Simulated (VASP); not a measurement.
# BAs in VASP: further runs

The runs below take BAs through single point, with r2SCAN, r2SCAN+rVV10.

All numbers are computed with VASP 6.6.1; they aren't measurements. Logs are shortened: lines on timing, memory, paths and dates and some standing lists are left out, and cuts for length are marked.

## (1) The cell of the first run

The cell holds a slab with vacuum, 2 atoms: a = 3.366 Å, b = 3.366 Å, c = 24.600 Å, α = 90.00°, β = 90.00°, γ = 120.00°.

## (2) Single point, r2SCAN

POSCAR

```
BAs
1.0
    3.3657095623      0.0000000000      0.0000000000
   -1.6828547811      2.9147899827      0.0000000000
    0.0000000000      0.0000000000     24.6000000000
B As
1 1
Direct
    0.3333333333      0.6666666667      0.3333307616
    0.6666666667      0.3333333333      0.3333359051
```

INCAR.step1

```
SYSTEM = BAs
  PREC = Accurate
  ENCUT = 460
  ISMEAR = 0
  SIGMA = 0.01
  LREAL = .False.
  LASPH = .True.
  NELM = 120
  LDIPOL = .True.
  IDIPOL = 3
  DIPOL = 0.5 0.5 0.333
  NBANDS = 11
  GGA = PE
  ALGO = Normal
  EDIFF = 1E-5
  LWAVE = .True.
  LCHARG = .False.
  GGA_COMPAT = .False.
  NELMDL = -8
```

INCAR.step2

```
SYSTEM = BAs
  PREC = Accurate
  ENCUT = 460
  EDIFF = 1E-6
  ISMEAR = 0
  SIGMA = 0.01
  LREAL = .False.
  LASPH = .True.
  NELM = 120
  ALGO = Normal
  ISIF = 2
  LWAVE = .False.
  LCHARG = .True.
  LDIPOL = .True.
  IDIPOL = 3
  DIPOL = 0.5 0.5 0.333
  METAGGA = R2SCAN
  LMIXTAU = .True.
  LELF = .True.
  LVHAR = .True.
  LVACPOTAV = .True.
  NBANDS = 11
  ISTART = 1
  GGA_COMPAT = .False.
```

KPOINTS

```
Automatic mesh
0
Gamma
  6 6 1
  0 0 0
```

Potentials or basis: VASP PAW PBE potentials, release 64 (B, As).

Run with:

```console
$ cat potpaw_PBE.64/B/POTCAR potpaw_PBE.64/As/POTCAR > POTCAR
$ cp INCAR.step1 INCAR
$ mpirun -np 1 vasp_std > vasp.out
$ cp INCAR.step2 INCAR
$ mpirun -np 1 vasp_std > vasp.out
```

OUTCAR:

```text
SYSTEM = BAs
   PREC = Accurate
   ENCUT = 460
   EDIFF = 1E-6
   ISMEAR = 0
   LREAL = .False.
   LASPH = .True.
   NELM = 120
   ISIF = 2
   METAGGA = R2SCAN
   ISTART = 1

 ion  position               nearest neighbor table
   1  0.333  0.667  0.333-   2 1.94   2 1.94   2 1.94
   2  0.667  0.333  0.333-   1 1.94   1 1.94   1 1.94

  LATTYP: Found a hexagonal cell.
 ALAT       =     3.3657095623
 C/A-ratio  =     7.3090085596

  Lattice vectors:

 A1 = (   3.3657095623,   0.0000000000,   0.0000000000)
 A2 = (  -1.6828547811,   2.9147899827,   0.0000000000)
 A3 = (   0.0000000000,   0.0000000000,  24.6000000000)

Analysis of symmetry for initial positions (statically):
=====================================================================
 Subroutine PRICEL returns:
 Original cell was already a primitive cell.

 Routine SETGRP: Setting up the symmetry group for a
 hexagonal supercell.

 Subroutine GETGRP returns: Found  6 space group operations
 (whereof  6 operations were pure point group operations)
 out of a pool of 24 trial point group operations.

The static configuration has the point symmetry C_3v.

Analysis of symmetry for dynamics (positions and initial velocities):
=====================================================================
 Subroutine PRICEL returns:
 Original cell was already a primitive cell.

 Routine SETGRP: Setting up the symmetry group for a
 hexagonal supercell.

 Subroutine GETGRP returns: Found  6 space group operations
 (whereof  6 operations were pure point group operations)
 out of a pool of 24 trial point group operations.

The dynamic configuration has the point symmetry C_3v.

 Subroutine INISYM returns: Found  6 space group operations
 (whereof  6 operations are pure point group operations),
 and found     1 'primitive' translations

----------------------------------------------------------------------------------------

                                     Primitive cell

  volume of cell :     241.3343

  direct lattice vectors                    reciprocal lattice vectors
     3.365709562  0.000000000  0.000000000     0.297114169  0.171538945  0.000000000
    -1.682854781  2.914789983  0.000000000     0.000000000  0.343077891  0.000000000
     0.000000000  0.000000000 24.600000000     0.000000000  0.000000000  0.040650407

  length of vectors
     3.365709562  3.365709562 24.600000000     0.343077891  0.343077891  0.040650407

  position of ions in fractional coordinates (direct lattice)
     0.333333333  0.666666667  0.333330762
     0.666666667  0.333333333  0.333335905

  ion indices of the primitive-cell ions
   primitive index   ion index
                 1           1
                 2           2

----------------------------------------------------------------------------------------

 KPOINTS: Automatic mesh

Automatic generation of k-mesh.
 Grid dimensions read from file:
 generate k-points for:    6    6    1

 Generating k-lattice:

  Cartesian coordinates                     Fractional coordinates (reciprocal lattice)
     0.049519028  0.028589824  0.000000000     0.166666667 -0.000000000  0.000000000
     0.000000000  0.057179649  0.000000000     0.000000000  0.166666667  0.000000000
     0.000000000  0.000000000  0.040650407     0.000000000  0.000000000  1.000000000

  Length of vectors
     0.057179649  0.057179649  0.040650407

  Shift w.r.t. Gamma in fractional coordinates (k-lattice)
     0.000000000  0.000000000  0.000000000

 Subroutine IBZKPT returns following result:
 ===========================================

 Found      7 irreducible k-points:

 Following reciprocal coordinates:
            Coordinates               Weight
  0.000000  0.000000  0.000000      1.000000
  0.166667  0.000000  0.000000      6.000000
  0.333333  0.000000  0.000000      6.000000
  0.500000  0.000000  0.000000      3.000000
  0.166667  0.166667  0.000000      6.000000
  0.333333  0.166667  0.000000     12.000000
  0.333333  0.333333  0.000000      2.000000
   k-points           NKPTS =      7   k-points in BZ     NKDIM =      7   number of bands    NBANDS=     11
   number of dos      NEDOS =    301   number of ions     NIONS =      2
   total plane-waves  NPLWV = 103680
   dimension x,y,z NGX =    24 NGY =   24 NGZ =  180
   dimension x,y,z NGXF=    48 NGYF=   48 NGZF=  360
   ions per type =               1   1
   NGX,Y,Z   is equivalent  to a cutoff of  11.85, 11.85, 12.16 a.u.
   NGXF,Y,Z  is equivalent  to a cutoff of  23.71, 23.71, 24.33 a.u.
 SYSTEM =  BAs
   PREC   = accura    normal or accurate (medium, high low for compatibility)
   ISTART =      1    job   : 0-new  1-cont  2-samecut
   ICHARG =      0    charge: 1-file 2-atom 10-const
   ISPIN  =      1    spin polarized calculation?
   LNONCOLLINEAR =      F non collinear calculations
   LSORBIT =      F    spin-orbit coupling
   LASPH  =      T    aspherical Exc in radial PAW
   ENCUT  =  460.0 eV  33.81 Ry    5.81 a.u.   5.89  5.89 43.02*2*pi/ulx,y,z
   NELM   =    120;   NELMIN=  2; NELMDL=  0     # of ELM steps
   EDIFF  = 0.1E-05   stopping-criterion for ELM
   LREAL  =      F    real-space projection
   EDIFFG = 0.1E-04   stopping-criterion for IOM
   NSW    =      0    number of steps for IOM
   IBRION =     -1    ionic relax: 0-MD 1-quasi-New 2-CG
   NFREE  =      0    steps in history (QN), initial steepest desc. (CG)
   ISIF   =      2    stress and relaxation
   ISYM   =      2    0-nonsym 1-usesym 2-fastsym
   POTIM  = 0.5000    time-step for ionic-motion
   TEBEG  =    0.0;   TEEND  =   0.0 temperature during run
   PSTRESS=    0.0 pullay stress
   NELECT =       8.0000    total number of electrons
   NUPDOWN=      -1.0000    fix difference up-down
   EMIN   =  10.00;   EMAX   =-10.00  energy-range for DOS
   EFERMI =   0.00;   METHOD = LEGACY
   ISMEAR =     0;   SIGMA  =   0.01  broadening in eV -4-tet -1-fermi 0-gaus
   EFERMI_NEDOS =   21; number of points for ismear=-14 and -15
   IALGO  =     38    algorithm
   IMIX   =      4    mixing-type and parameters
     AMIX     =   0.40;   BMIX     =  1.00
     AMIX_MAG =   1.60;   BMIX_MAG =  1.00
  volume/ion in A,a.u.               =     120.67       814.30
  Fermi-wavevector in a.u.,A,eV,Ry     =   0.525894  0.993796  3.762893  0.276565
  Thomas-Fermi vector in A             =   1.546333
   LORBIT       =      0    0 simple, 1 ext, 2 COOP (PROOUT), +10 PAW based schemes
   METAGGA = R2SCAN    functional components
   LHFCALC =     F    Hartree Fock is set to
   AEXX    =    0.0000 exact exchange contribution
   IVDW    =     0    specifies the selected vdW correction
   LEPSILON=     F    determine dielectric tensor
   LRPA    =     F    only Hartree local field effects (RPA)
 non-spin polarized calculation
 Gauss-broadening in eV      SIGMA  =   0.01
  energy-cutoff  :      460.00
  volume of cell :      241.33
 maximum number of plane-waves:      5440
 NGX is ok and might be reduce to    24
   NGX = 11   NGY = 11   NGZ = 87

 number of electron       8.0000000 magnetization

 dipolmoment           0.000000      0.000000     -0.000004 electrons x Angstroem

 Free energy of the ion-electron system (eV)
  ---------------------------------------------------
  ext. energy  EPLUGINS =         0.00000000
  ---------------------------------------------------
  free energy    TOTEN  =       -21.40242035 eV

  energy without entropy =      -21.40242035  energy(sigma->0) =      -21.40242035

 E-fermi :  -3.8308     XC(G=0):  -1.7233

 val. band max:       -3.8753353580   @ k =   0.3333   0.3333   0.0000
 cond. band min:      -2.9021900412   @ k =   0.3333   0.3333   0.0000
 fundamental gap:      0.9731453168
 Fermi energy:        -3.8307571452

 k-point     1 :       0.0000    0.0000    0.0000
  band No.  band energies     occupation
      1     -18.4330      2.00000
      2      -8.0405      2.00000
      3      -5.4444      2.00000
      4      -5.4444      2.00000
      5       0.1923      0.00000
      6       0.6270      0.00000
      7       1.2283      0.00000
      8       1.3005      0.00000
      9       1.3005      0.00000
     10       1.3243      0.00000
     11       1.9966      0.00000

 k-point     2 :       0.1667    0.0000    0.0000
  band No.  band energies     occupation
      1     -18.0220      2.00000
      2      -7.5764      2.00000
      3      -7.5635      2.00000
      4      -6.1944      2.00000
      5       0.2162      0.00000
      6       0.7649      0.00000
      7       1.7082      0.00000
      8       1.8121      0.00000
      9       2.4542      0.00000
     10       2.6393      0.00000
     11       2.9238      0.00000

 k-point     3 :       0.3333    0.0000    0.0000
  band No.  band energies     occupation
      1     -16.8695      2.00000
      2     -10.7704      2.00000
      3      -7.2456      2.00000
      4      -6.2598      2.00000
      5      -0.6539      0.00000
      6      -0.1958      0.00000
      7       2.1958      0.00000
      8       3.1799      0.00000
      9       3.2856      0.00000
     10       3.9425      0.00000
     11       4.1189      0.00000

 k-point     4 :       0.5000    0.0000    0.0000
  band No.  band energies     occupation
      1     -15.8046      2.00000
      2     -12.5980      2.00000
      3      -7.6567      2.00000
      4      -4.9519      2.00000
      5      -2.2070      0.00000
      6      -0.9992      0.00000
      7       4.2380      0.00000
      8       4.8588      0.00000
      9       5.3143      0.00000
     10       5.6584      0.00000
     11       5.7272      0.00000

 k-point     5 :       0.1667    0.1667    0.0000
  band No.  band energies     occupation
      1     -17.2324      2.00000
      2      -9.6255      2.00000
      3      -7.7091      2.00000
      4      -6.6771      2.00000
      5       0.7775      0.00000
      6       1.2247      0.00000
      7       1.7425      0.00000
      8       2.6676      0.00000
      9       2.6828      0.00000
     10       2.8071      0.00000
     11       3.4460      0.00000

 k-point     6 :       0.3333    0.1667    0.0000
  band No.  band energies     occupation
      1     -15.9280      2.00000
      2     -11.9311      2.00000
      3      -8.8670      2.00000
      4      -5.1006      2.00000
      5      -1.7124      0.00000
      6       1.1157      0.00000
      7       3.5898      0.00000
      8       4.0420      0.00000
      9       4.7499      0.00000
     10       4.9088      0.00000
     11       5.2510      0.00000

 k-point     7 :       0.3333    0.3333    0.0000
  band No.  band energies     occupation
      1     -15.2392      2.00000
      2     -12.2998      2.00000
      3     -10.1766      2.00000
      4      -3.8753      2.00000
      5      -2.9022      0.00000
      6       2.9994      0.00000
      7       3.3521      0.00000
      8       5.2444      0.00000
      9       6.0023      0.00000
     10       6.4684      0.00000
     11       6.7941      0.00000

------------------------ aborting loop because EDIFF is reached ----------------------------------------

 vacuum level on the upper side and lower side of the slab       (xc-potential included)        -0.052        -0.051

  FORCE on cell =-STRESS in cart. coord.  units (eV):
  Direction    XX          YY          ZZ          XY          YZ          ZX
  --------------------------------------------------------------------------------------
  -------------------------------------------------------------------------------------
  Total        0.1331757      0.1331757     -0.0083439      0.0000000      0.0000000     -0.0000000
  in kB        0.8841306      0.8841306     -0.0553936      0.0000000      0.0000000     -0.0000000
  external PRESSURE =       0.5709558 kB  Pullay stress =       0.0000000 kB

 VOLUME and BASIS-vectors are now :
 -----------------------------------------------------------------------------
  energy-cutoff  :      460.00
  volume of cell :      241.33
      direct lattice vectors                 reciprocal lattice vectors
     3.365709562  0.000000000  0.000000000     0.297114169  0.171538945  0.000000000
    -1.682854781  2.914789983  0.000000000     0.000000000  0.343077891  0.000000000
     0.000000000  0.000000000 24.600000000     0.000000000  0.000000000  0.040650407

 POSITION                                       TOTAL-FORCE (eV/Angst)
 -----------------------------------------------------------------------------------
     -0.00000      1.94319      8.19994         0.000000     -0.000000      0.000159
      1.68285      0.97160      8.20006        -0.000000      0.000000     -0.000159
 -----------------------------------------------------------------------------------
    total drift:                               -0.000000     -0.000000     -0.000003

  FREE ENERGIE OF THE ION-ELECTRON SYSTEM (eV)
  ---------------------------------------------------
  free  energy   TOTEN  =       -21.4024203544 eV

  energy  without entropy=      -21.4024203544  energy(sigma->0) =      -21.40242035

 vacuum level on the upper side and lower side of the slab         1.205         1.205
```

Run time: 78 s. Hardware: 1 thread of Intel Xeon Platinum 8375C at 2.90GHz (Ice Lake), shared host; peak memory 0.33 GiB.

What came out:

```
Free energy                            : -21.4024 eV
Band gap on the k mesh                 : 0.97 eV
Ionisation potential of the upper face : 5.08 eV
```

Caveat: the PAW data sets were made with another functional, which shifts forces and pressure a little.

## (3) Single point, r2SCAN

POSCAR is that of step 2.

INCAR.step1

```
  PREC = Accurate
  ENCUT = 460
  ISMEAR = 0
  SIGMA = 0.01
  LREAL = False
  LASPH = True
  NELM = 120
  LDIPOL = True
  IDIPOL = 3
  DIPOL = 0.5 0.5 0.333
  NBANDS = 11
  GGA = PE
  ALGO = Normal
  EDIFF = 1E-5
  LWAVE = True
  LCHARG = False
  GGA_COMPAT = False
  NELMDL = -8
```

INCAR.step2

```
  PREC = Accurate
  ENCUT = 460
  EDIFF = 1E-6
  ISMEAR = 0
  SIGMA = 0.01
  LREAL = False
  LASPH = True
  NELM = 120
  ALGO = Normal
  ISIF = 2
  LWAVE = False
  LCHARG = False
  LDIPOL = True
  IDIPOL = 3
  DIPOL = 0.5 0.5 0.333
  METAGGA = R2SCAN
  LMIXTAU = True
  NBANDS = 11
  ISTART = 1
  GGA_COMPAT = False
```

KPOINTS

```
Automatic mesh
0
Gamma
  6 6 1
```

Potentials or basis: VASP PAW PBE potentials, release 64 (B, As).

Run with:

```console
$ cat potpaw_PBE.64/B/POTCAR potpaw_PBE.64/As/POTCAR > POTCAR
$ cp INCAR.step1 INCAR
$ mpirun -np 1 vasp_std > vasp.out
$ cp INCAR.step2 INCAR
$ mpirun -np 1 vasp_std > vasp.out
```

Run time: 83 s. Hardware: 1 thread of Intel Xeon Platinum 8375C at 2.90GHz (Ice Lake), shared host; peak memory 0.33 GiB.

The run converged. Its results:

```
Free energy            : -21.4024 eV
Band gap on the k mesh : 0.97 eV
```

Levels at points of the mesh, in eV from the valence-band top:
```csv
k point,band 1,band 2,band 3,band 4,band 5,band 6,band 7,band 8,band 9
"(0.00, 0.00, 0.00)",-14.56,-4.17,-1.57,-1.57,4.07,4.50,5.10,5.18,5.18
"(0.50, 0.00, 0.00)",-11.93,-8.72,-3.78,-1.08,1.67,2.88,8.11,8.73,9.19
```

Caveat: the PAW data sets were made with another functional, which shifts forces and pressure a little.

## (4) Single point, r2SCAN+rVV10

POSCAR is that of step 3.

INCAR.step1

```
PREC = Accurate ; ENCUT = 460
ISMEAR = 0 ; SIGMA = 0.01
LREAL = False ; LASPH = True
NELM = 120 ; LDIPOL = True
IDIPOL = 3 ; DIPOL = 0.5 0.5 0.333
NBANDS = 11 ; GGA = PE
ALGO = Normal ; EDIFF = 1E-5
LWAVE = True ; LCHARG = False
GGA_COMPAT = False ; NELMDL = -8
```

INCAR.step2

```
PREC = Accurate ; ENCUT = 460
EDIFF = 1E-6 ; ISMEAR = 0
SIGMA = 0.01 ; LREAL = False
LASPH = True ; NELM = 120
ALGO = Normal ; ISIF = 2
LWAVE = False ; LCHARG = True
LDIPOL = True ; IDIPOL = 3
DIPOL = 0.5 0.5 0.333 ; METAGGA = R2SCAN
LMIXTAU = True ; LUSE_VDW = True
IVDW_NL = 2 ; BPARAM = 11.95
CPARAM = 0.0093 ; LELF = True
LVHAR = True ; LVACPOTAV = True
NBANDS = 11 ; ISTART = 1
GGA_COMPAT = False
```

KPOINTS

```
regular mesh
0
Gamma
  6 6 1
```

Run with:

```console
$ cat potpaw_PBE.64/B/POTCAR potpaw_PBE.64/As/POTCAR > POTCAR
$ cp INCAR.step1 INCAR
$ mpirun -np 1 vasp_std > vasp.out
$ cp INCAR.step2 INCAR
$ mpirun -np 1 vasp_std > vasp.out
```

Wall time 4.5 min (1 thread of Intel Xeon Platinum 8375C at 2.90GHz (Ice Lake), shared host); peak memory 0.69 GiB.

Results (log left out):

```
Free energy            : -21.1039 eV
Band gap on the k mesh : 0.97 eV
```

Levels at points of the mesh, in eV from the valence-band top:
```csv
k point,band 1,band 2,band 3,band 4,band 5,band 6,band 7,band 8,band 9
"(0.00, 0.00, 0.00)",-14.56,-4.17,-1.57,-1.57,4.01,4.49,5.07,5.17,5.17
"(0.50, 0.00, 0.00)",-11.93,-8.72,-3.78,-1.08,1.66,2.87,8.06,8.66,9.13
```

Caveat: the PAW data sets were made with another functional, which shifts forces and pressure a little.
